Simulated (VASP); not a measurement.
**BaTeH6: relaxation of cell and atoms with PBEsol**

Crystal: BaTeH6.

```
CELL_PARAMETERS angstrom
-0.01480 4.47977 4.42745
4.45167 -0.05863 4.47128
4.47252 4.54445 -0.07948
ATOMIC_POSITIONS crystal
Ba 0.51092 0.50809 0.50391
Te 0.01290 0.98748 0.99333
H 0.78082 0.20315 0.22892
H 0.20939 0.77770 0.78520
H 0.20879 0.79597 0.22134
H 0.78460 0.20808 0.79620
H 0.22795 0.21604 0.78964
H 0.78437 0.79354 0.20294
```

```
Program                : VASP 6.6.1
Task                   : relaxation of cell and atoms
Functional             : PBEsol
Potentials or basis    : VASP PAW PBE potentials, release 64 (Ba_sv, Te, H)
Cutoff                 : 600 eV
k mesh                 : 4 × 4 × 4
Occupations            : fermi-dirac, width 0.05 eV
Spin                   : no spin polarisation
Dipole correction      : no
Further INCAR settings : ALGO = Normal; EDIFF = 1e-07; IBRION = 2; EDIFFG = -0.01; NSW = 100; ISIF = 3
```

```yaml
Relaxed_volume: 23.26 Å³/atom
Relaxed_cell: a = 6.370 Å, b = 6.402 Å, c = 6.404 Å, α = 60.47°, β = 60.28°, γ = 60.27°
Space_group_after_relaxing_to_0.1_Å: Fm-3m (No. 225)
Energy_gained_by_relaxing: 13.8 meV/atom
Ionic_steps: 28
Pressure_after_relaxing: 0.0 GPa
Largest_force_after_relaxing: 0.009 eV/Å
Band_gap_on_the_k_mesh: 1.46 eV (least direct gap 1.69 eV)
```

Forces on the atoms (eV/Å):
```
Ba   0.003 -0.003 -0.001
Te  -0.003 -0.003 -0.001
H    0.004  0.000  0.000
H   -0.007  0.000  0.000
H    0.001 -0.009 -0.002
H    0.001  0.008  0.001
H    0.001  0.002  0.001
H    0.001  0.004  0.002
```

Step by step:
| step | energy change (eV) | largest force (eV/Å) | pressure (GPa) | volume (Å³) |
| --- | --- | --- | --- | --- |
| 1 | 0.0000 | 1.5399 | 0.37 | 182.20 |
| 2 | -0.0832 | 0.2284 | 0.15 | 183.58 |
| 3 | -0.0862 | 0.2344 | 0.11 | 183.90 |
| 4 | -0.0922 | 0.1683 | 0.08 | 184.42 |
| 5 | -0.1005 | 0.1135 | 0.00 | 185.97 |
| 6 | -0.1033 | 0.0544 | -0.02 | 186.21 |
| 7 | -0.1034 | 0.0669 | -0.03 | 186.27 |
| 8 | -0.1048 | 0.0464 | -0.02 | 186.20 |
| 9 | -0.1062 | 0.1157 | -0.01 | 186.05 |
| 10 | -0.1073 | 0.0618 | 0.00 | 185.99 |
| 11 | -0.1078 | 0.0502 | 0.01 | 185.89 |
| 12 | -0.1082 | 0.0439 | 0.01 | 185.90 |
| 13 | -0.1091 | 0.0383 | 0.01 | 185.93 |
| 14 | -0.1083 | 0.0890 | 0.02 | 185.99 |
| 15 | -0.1092 | 0.0485 | 0.01 | 185.95 |
| 16 | -0.1095 | 0.0168 | 0.00 | 186.06 |
| 17 | -0.1095 | 0.0239 | 0.00 | 186.07 |
| 18 | -0.1097 | 0.0128 | 0.00 | 186.09 |
| 19 | -0.1097 | 0.0257 | -0.01 | 186.12 |
| 20 | -0.1098 | 0.0203 | -0.01 | 186.10 |
| 21 | -0.1099 | 0.0178 | 0.00 | 186.05 |
| 22 | -0.1100 | 0.0159 | 0.00 | 186.05 |
| 23 | -0.1102 | 0.0280 | 0.00 | 186.05 |
| 24 | -0.1101 | 0.0760 | 0.01 | 186.05 |
| 25 | -0.1102 | 0.0485 | 0.01 | 186.05 |
| 26 | -0.1102 | 0.0440 | 0.00 | 186.05 |
| 27 | -0.1103 | 0.0307 | 0.00 | 186.07 |
| 28 | -0.1104 | 0.0089 | 0.00 | 186.09 |

Final structure:
```cif
data_structure
_symmetry_space_group_name_H-M 'P 1'
_symmetry_Int_Tables_number 1
_cell_length_a 6.3701
_cell_length_b 6.4018
_cell_length_c 6.4042
_cell_angle_alpha 60.468
_cell_angle_beta 60.278
_cell_angle_gamma 60.275
_cell_volume 186.09
loop_
_atom_site_label
_atom_site_type_symbol
_atom_site_fract_x
_atom_site_fract_y
_atom_site_fract_z
_atom_site_occupancy
Ba1 Ba 0.50279 0.49844 0.50303 1
Te1 Te 0.00248 0.99870 0.00289 1
H1 H 0.78728 0.21126 0.21829 1
H2 H 0.21692 0.78721 0.78721 1
H3 H 0.21543 0.78229 0.21823 1
H4 H 0.79077 0.21430 0.78744 1
H5 H 0.21730 0.21133 0.79273 1
H6 H 0.78677 0.78652 0.21166 1
```

Levels at points of the mesh, in eV from the valence-band top:
| k point | band 9 | band 10 | band 11 | band 12 | band 13 | band 14 |
| --- | --- | --- | --- | --- | --- | --- |
| (0.00, 0.00, 0.00) | -2.70 | -2.70 | -1.61 | 2.01 | 2.03 | 2.05 |
| (0.50, 0.00, 0.00) | -1.99 | -1.98 | 0.00 | 1.69 | 1.84 | 1.86 |
| (0.00, 0.50, 0.00) | -1.99 | -1.98 | -0.01 | 1.68 | 1.83 | 1.85 |
| (0.50, 0.50, 0.00) | -2.82 | -2.60 | -0.79 | 1.46 | 3.23 | 3.34 |
| (0.00, 0.00, 0.50) | -1.98 | -1.98 | -0.01 | 1.68 | 1.83 | 1.85 |
| (0.50, 0.00, 0.50) | -2.82 | -2.60 | -0.79 | 1.46 | 3.23 | 3.34 |
| (0.00, 0.50, 0.50) | -2.82 | -2.60 | -0.79 | 1.46 | 3.23 | 3.33 |
| (0.50, 0.50, 0.50) | -1.99 | -1.98 | 0.00 | 1.69 | 1.85 | 1.86 |

Run time: 28 min on 1 thread of Intel(R) Xeon(R) 6975P-C (Granite Rapids), with other jobs on the host, peak memory 0.48 GiB.

Caveat: the PAW data sets were made with another functional, which shifts forces and pressure a little; spin-orbit coupling is left out, which moves the levels of the heavy elements. A k mesh can miss the band edges.
